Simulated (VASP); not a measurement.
# Si (I4/mmm) in VASP: vibrations by perturbation theory with LDA

Aim: the vibrations by perturbation theory of Si with LDA.

Everything below comes from runs of VASP 6.6.1. Logs are shortened: lines on timing, memory, paths and dates and some standing lists are left out, and cuts for length are marked.

## 1. The cell of the first run

The structure is tetragonal, space group I4/mmm (No. 139). Conventional cell: a = 6.604 Å, b = 6.604 Å, c = 3.816 Å, α = 90.00°, β = 90.00°, γ = 90.00°. Within 3.1 Å of Si (site symmetry m2m) lie 4 Si at 2.33 to 2.36 Å.

## 2. Vibrations by perturbation theory, LDA

File INCAR:

```
SYSTEM = Si
ALGO     = Normal         ! electronic algorithm
EDIFF    = 1E-8           ! SCF threshold, eV
ENCUT    = 500            ! plane-wave cutoff, eV
GGA      = CA             ! functional
GGA_COMPAT= .False.      
IBRION   = 8              ! ionic algorithm
ISIF     = 2              ! what is computed and relaxed
ISMEAR   = 0              ! smearing method
LASPH    = .True.         ! aspherical terms in the spheres
LCHARG   = .False.        ! write CHGCAR
LREAL    = .False.        ! projectors in reciprocal space
LWAVE    = .False.        ! write WAVECAR
NBANDS   = 16             ! bands
NELM     = 120            ! most SCF steps
NSW      = 1              ! ionic steps
PREC     = Accurate       ! precision mode
SIGMA    = 0.01           ! smearing width, eV
```

File KPOINTS:

```
k-points
0
Gamma
  8 8 8
  0 0 0
```

File POSCAR:

```
Si
1.0
   -3.3020253701      3.3020253701      1.9077770929
    3.3020253701     -3.3020253701      1.9077770929
    3.3020253701      3.3020253701     -1.9077770929
Si
4
Direct
    0.1788033018      0.1788033018      0.3576066035
    0.8211966982      0.8211966982      0.6423933965
    0.1788033018      0.8211966982      0.0000000000
    0.8211966982      0.1788033018      0.0000000000
```

Potentials or basis: VASP PAW LDA potentials, release 64 (Si).

Command:

```
$ cat potpaw_LDA.64/Si/POTCAR > POTCAR
$ mpirun -np 1 vasp_std > vasp.out
```

OUTCAR:

```text
SYSTEM = Si
   EDIFF = 1E-8
   ENCUT = 500
   GGA = CA
   IBRION = 8
   ISIF = 2
   ISMEAR = 0
   LASPH = .True.
   LREAL = .False.
   NELM = 120
   NSW = 1
   PREC = Accurate

 ion  position               nearest neighbor table
   1  0.179  0.179  0.358-   2 2.33   2 2.33   3 2.36   4 2.36
   2  0.821  0.821  0.642-   1 2.33   1 2.33   4 2.36   3 2.36
   3  0.179  0.821  0.000-   4 2.33   4 2.33   2 2.36   1 2.36
   4  0.821  0.179  0.000-   3 2.33   3 2.33   2 2.36   1 2.36

  LATTYP: Found a body centered tetragonal cell.
 ALAT       =     6.6040507402
 C/A-ratio  =     0.5777596714

  Lattice vectors:

 A1 = (  -3.3020253701,   3.3020253701,   1.9077770929)
 A2 = (   3.3020253701,  -3.3020253701,   1.9077770929)
 A3 = (   3.3020253701,   3.3020253701,  -1.9077770929)

Analysis of symmetry for initial positions (statically):
=====================================================================
 Subroutine PRICEL returns:
 Original cell was already a primitive cell.

 Routine SETGRP: Setting up the symmetry group for a
 body centered tetragonal supercell.

 Subroutine GETGRP returns: Found 16 space group operations
 (whereof 16 operations were pure point group operations)
 out of a pool of 16 trial point group operations.

The static configuration has the point symmetry D_4h.

Analysis of symmetry for dynamics (positions and initial velocities):
=====================================================================
 Subroutine PRICEL returns:
 Original cell was already a primitive cell.

 Routine SETGRP: Setting up the symmetry group for a
 body centered tetragonal supercell.

 Subroutine GETGRP returns: Found 16 space group operations
 (whereof 16 operations were pure point group operations)
 out of a pool of 16 trial point group operations.

The dynamic configuration has the point symmetry D_4h.

 Subroutine INISYM returns: Found 16 space group operations
 (whereof 16 operations are pure point group operations),
 and found     1 'primitive' translations

----------------------------------------------------------------------------------------

                                     Primitive cell

  volume of cell :      83.2048

  direct lattice vectors                    reciprocal lattice vectors
    -3.302025370  3.302025370  1.907777093     0.000000000  0.151422216  0.262085126
     3.302025370 -3.302025370  1.907777093     0.151422216  0.000000000  0.262085126
     3.302025370  3.302025370 -1.907777093     0.151422216  0.151422216  0.000000000

  length of vectors
     5.044438177  5.044438177  5.044438177     0.302683500  0.302683500  0.214143352

  position of ions in fractional coordinates (direct lattice)
     0.178803302  0.178803302  0.357606604
     0.821196698  0.821196698  0.642393396
     0.178803302  0.821196698  0.000000000
     0.821196698  0.178803302  0.000000000

  ion indices of the primitive-cell ions
   primitive index   ion index
                 1           1
                 2           2
                 3           3
                 4           4

----------------------------------------------------------------------------------------

 KPOINTS: k-points

Automatic generation of k-mesh.
 Grid dimensions read from file:
 generate k-points for:    8    8    8

 Generating k-lattice:

  Cartesian coordinates                     Fractional coordinates (reciprocal lattice)
     0.000000000  0.018927777  0.032760641     0.125000000  0.000000000  0.000000000
     0.018927777  0.000000000  0.032760641     0.000000000  0.125000000  0.000000000
     0.018927777  0.018927777  0.000000000     0.000000000  0.000000000  0.125000000
[... 82 lines left out ...]
   GGA     = CA    functional components
   LHFCALC =     F    Hartree Fock is set to
   AEXX    =    0.0000 exact exchange contribution
   IVDW    =     0    specifies the selected vdW correction
   LEPSILON=     F    determine dielectric tensor
   LRPA    =     F    only Hartree local field effects (RPA)
 non-spin polarized calculation
 Gauss-broadening in eV      SIGMA  =   0.01
  energy-cutoff  :      500.00
  volume of cell :       83.20
 maximum number of plane-waves:      2130
 NGX is ok and might be reduce to    40

--------------------------------------- Ionic step        1  -------------------------------------------

 number of electron      16.0000000 magnetization

 Free energy of the ion-electron system (eV)
  ---------------------------------------------------
  ext. energy  EPLUGINS =         0.00000000
  ---------------------------------------------------
  free energy    TOTEN  =       -23.38059620 eV

  energy without entropy =      -23.38059620  energy(sigma->0) =      -23.38059620

 E-fermi :   5.6467     XC(G=0):  -9.3862

 val. band max:        5.5996874244   @ k =   0.5000   0.5000   0.5000
 cond. band min:       5.7479731228   @ k =   0.2500   0.2500   0.2500
 fundamental gap:      0.1482856984
 Fermi energy:         5.6467398438

 k-point     1 :       0.0000    0.0000    0.0000
  band No.  band energies     occupation
      1      -6.5932      2.00000
      2      -2.2763      2.00000
      3      -0.0335      2.00000
      4      -0.0335      2.00000
      5       1.7432      2.00000
      6       4.0914      2.00000
[... 433 lines left out ...]
      3      -2.1773      2.00000
      4      -1.0191      2.00000
      5       1.6197      2.00000
      6       2.6854      2.00000
[... 8 lines left out ...]
     15      12.9248      0.00000
     16      13.9661      0.00000

 [... further k-points ...]

------------------------ aborting loop because EDIFF is reached ----------------------------------------

  FORCE on cell =-STRESS in cart. coord.  units (eV):
  Direction    XX          YY          ZZ          XY          YZ          ZX
  --------------------------------------------------------------------------------------
  -------------------------------------------------------------------------------------
  Total        0.0299000      0.0299000      0.0203893      0.0000000      0.0000000     -0.0000000
  in kB        0.5757488      0.5757488      0.3926121      0.0000000      0.0000000     -0.0000000
  external PRESSURE =       0.5147032 kB  Pullay stress =       0.0000000 kB

 VOLUME and BASIS-vectors are now :
 -----------------------------------------------------------------------------
  energy-cutoff  :      500.00
  volume of cell :       83.20
      direct lattice vectors                 reciprocal lattice vectors
    -3.302025370  3.302025370  1.907777093     0.000000000  0.151422216  0.262085126
     3.302025370 -3.302025370  1.907777093     0.151422216  0.000000000  0.262085126
     3.302025370  3.302025370 -1.907777093     0.151422216  0.151422216  0.000000000

 POSITION                                       TOTAL-FORCE (eV/Angst)
 -----------------------------------------------------------------------------------
      1.18083      1.18083      0.00000         0.002110      0.002110     -0.000000
      2.12120      2.12120      1.90778        -0.002110     -0.002110      0.000000
      2.12120     -2.12120      1.90778        -0.002110      0.002110      0.000000
     -2.12120      2.12120      1.90778         0.002110     -0.002110     -0.000000
 -----------------------------------------------------------------------------------
    total drift:                                0.000000     -0.000000     -0.000000

  FREE ENERGIE OF THE ION-ELECTRON SYSTEM (eV)
  ---------------------------------------------------
  free  energy   TOTEN  =       -23.3805962022 eV

  energy  without entropy=      -23.3805962022  energy(sigma->0) =      -23.38059620

[... ionic steps 2 to 3 ...]

--------------------------------------- Ionic step        4  -------------------------------------------

------------------------ aborting loop because EDIFF is reached ----------------------------------------

[... ionic steps 5 to 5 ...]

--------------------------------------- Ionic step        6  -------------------------------------------

 Free energy of the ion-electron system (eV)
  ---------------------------------------------------
  ---------------------------------------------------
  free energy    TOTEN  =        -0.01918255 eV

  energy without entropy =       -0.01918255

------------------------ aborting loop because EDIFF is reached ----------------------------------------

 INTERNAL STRAIN TENSOR  FOR ION    1  DIRECTION 3   (eV/Angst):
 -----------------------------------------------------------------------------
    -0.01241  0.00870  7.61816
     0.00870 -0.01241  7.61816
     7.61428  7.61428  0.02715

 INTERNAL STRAIN TENSOR FOR ION    4 for displacements in x,y,z  (eV/Angst):
          X           Y           Z          XY          YZ          ZX
  --------------------------------------------------------------------------------
  x   -13.15383     2.94149     7.16416    -2.79474     0.00000     0.00000
  y    -2.94149    13.15383    -7.16416     2.74278     0.00000     0.00000
  z     0.00000     0.00000     0.00000     0.00000    -7.61428     7.61816

 SECOND DERIVATIVES (NOT SYMMETRIZED)
 ------------------------------------
               1X          1Y          1Z          2X          2Y          2Z          3X          3Y          3Z          4X          4Y          4Z
  1X   -12.687524   -3.117227    0.000000    4.509492    3.115491    0.000000    7.445483    0.120790    0.000000    0.732550   -0.119053    0.000000
  1Y    -3.117227  -12.687524    0.000000    3.115491    4.509492    0.000000   -0.119053    0.732550    0.000000    0.120790    7.445483    0.000000
  1Z     0.000000    0.000000  -13.225419    0.000000    0.000000   12.306878    0.000000    0.000000    0.459270    0.000000    0.000000    0.459270
  2X     4.509492    3.115491    0.000000  -12.687524   -3.117227    0.000000    0.732550   -0.119053    0.000000    7.445483    0.120790    0.000000
  2Y     3.115491    4.509492    0.000000   -3.117227  -12.687524    0.000000    0.120790    7.445483    0.000000   -0.119053    0.732550    0.000000
  2Z     0.000000    0.000000   12.306878    0.000000    0.000000  -13.225419    0.000000    0.000000    0.459270    0.000000    0.000000    0.459270
  3X     7.445483   -0.120790    0.000000    0.732550    0.119053    0.000000  -12.687524    3.117227    0.000000    4.509492   -3.115491    0.000000
  3Y     0.119053    0.732550    0.000000   -0.120790    7.445483    0.000000    3.117227  -12.687524    0.000000   -3.115491    4.509492    0.000000
  3Z     0.000000    0.000000    0.459270    0.000000    0.000000    0.459270    0.000000    0.000000  -13.225419    0.000000   -0.000000   12.306878
  4X     0.732550    0.119053    0.000000    7.445483   -0.120790    0.000000    4.509492   -3.115491    0.000000  -12.687524    3.117227    0.000000
  4Y    -0.120790    7.445483    0.000000    0.119053    0.732550    0.000000   -3.115491    4.509492    0.000000    3.117227  -12.687524    0.000000
  4Z     0.000000    0.000000    0.459270    0.000000    0.000000    0.459270    0.000000   -0.000000   12.306878    0.000000    0.000000  -13.225419

 Eigenvectors and eigenvalues of the dynamical matrix
 ----------------------------------------------------

   1 f  =   16.131309 THz   101.356007 2PiTHz  538.082565 cm-1    66.713705 meV
             X         Y         Z           dx          dy          dz
      1.180826  1.180826  0.000000    -0.353553   -0.353553   -0.000000
      2.121199  2.121199  1.907777     0.353553    0.353553    0.000000
      2.121199 -2.121199  1.907777     0.353553   -0.353553   -0.000000
     -2.121199  2.121199  1.907777    -0.353553    0.353553    0.000000
[... 71 lines left out ...]
  12 f/i=    0.001267 THz     0.007961 2PiTHz    0.042261 cm-1     0.005240 meV
             X         Y         Z           dx          dy          dz
      1.180826  1.180826  0.000000     0.193743    0.460897    0.000000
      2.121199  2.121199  1.907777     0.193743    0.460897    0.000000
      2.121199 -2.121199  1.907777     0.193841    0.460938    0.000000
     -2.121199  2.121199  1.907777     0.193841    0.460938    0.000000

--------------------------------------------------------------------------------------------------------

 ELASTIC MODULI CONTR FROM IONIC RELAXATION (kBar)
 Direction    XX          YY          ZZ          XY          YZ          ZX
 --------------------------------------------------------------------------------
 XX        -691.1492    422.5156    188.4519     -0.0000      0.0000      0.0000
 YY         422.5156   -691.1492    188.4519     -0.0000     -0.0000     -0.0000
 ZZ         188.4519    188.4519   -264.4057     -0.0000      0.0000      0.0000
 XY           0.0000     -0.0000      0.0000    -69.6697      0.0000      0.0000
 YZ           0.0000     -0.0000      0.0000      0.0000   -174.8999      0.0000
 ZX           0.0000     -0.0000      0.0000      0.0000      0.0000   -175.0786
 --------------------------------------------------------------------------------
```

Run time: 10 min. Hardware: 1 thread of Intel Xeon 8259CL, shared host; peak memory 0.47 GiB.

Results:

* Highest phonon frequency at Γ: 538 cm⁻¹

Phonon frequencies in cm⁻¹ (negative: imaginary):
```
              q point                                frequencies
(0.000, 0.000, 0.000)  0 0 0 133 197 398 398 405 417 497 497 538
```
